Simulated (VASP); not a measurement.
Write the native input for VASP 6.6.1 that does the following.

| Item | Value |
| --- | --- |
| Task | single point |
| Functional | LDA |
| Potentials or basis | VASP PAW LDA potentials, release 64 (Ti_sv) |
| Cutoff | 520 eV |
| k mesh | 18 × 18 × 10 |
| Occupations | fermi-dirac, width 0.15 eV |
| Spin | no spin polarisation |
| Dipole correction | no |
| Further INCAR settings | ALGO = Fast; EDIFF = 1e-06; NBANDS = 19 |

The structure of Ti lies in POSCAR:

```
Ti
1.0
    2.8446349420      0.0000000000      0.0000000000
   -1.4223174710      2.4635261243      0.0000000000
    0.0000000000      0.0000000000      4.5182467924
Ti
2
Direct
    0.3333333333      0.6666666667      0.2500000000
    0.6666666667      0.3333333333      0.7500000000
```

These files were run (other wordings do the same):

INCAR

```
SYSTEM = Ti
ALGO = Fast ; EDIFF = 1E-6
ENCUT = 520 ; GGA = CA
ISIF = 2 ; ISMEAR = -1
LASPH = .TRUE. ; LCHARG = .TRUE.
LELF = .TRUE. ; LREAL = .FALSE.
LVHAR = .TRUE. ; LWAVE = .FALSE.
NBANDS = 19 ; NELM = 80
PREC = Accurate ; SIGMA = 0.15
```

KPOINTS

```
k-points
0
G
  18 18 10
  0 0 0
```

Potentials or basis: VASP PAW LDA potentials, release 64 (Ti_sv).

The run is started by

```bash
$ cat potpaw_LDA.64/Ti_sv/POTCAR > POTCAR
$ mpirun -np 1 vasp_std > vasp.out
```

Results of the run:

```
Pressure               : 1.1 GPa
Band gap on the k mesh : zero (bands 12 and 13 overlap by 1.16 eV)
```

Wall time 5.6 min on 1 thread of Intel(R) Xeon(R) 6975P-C (Granite Rapids), with other jobs on the host, peak memory 0.21 GiB.
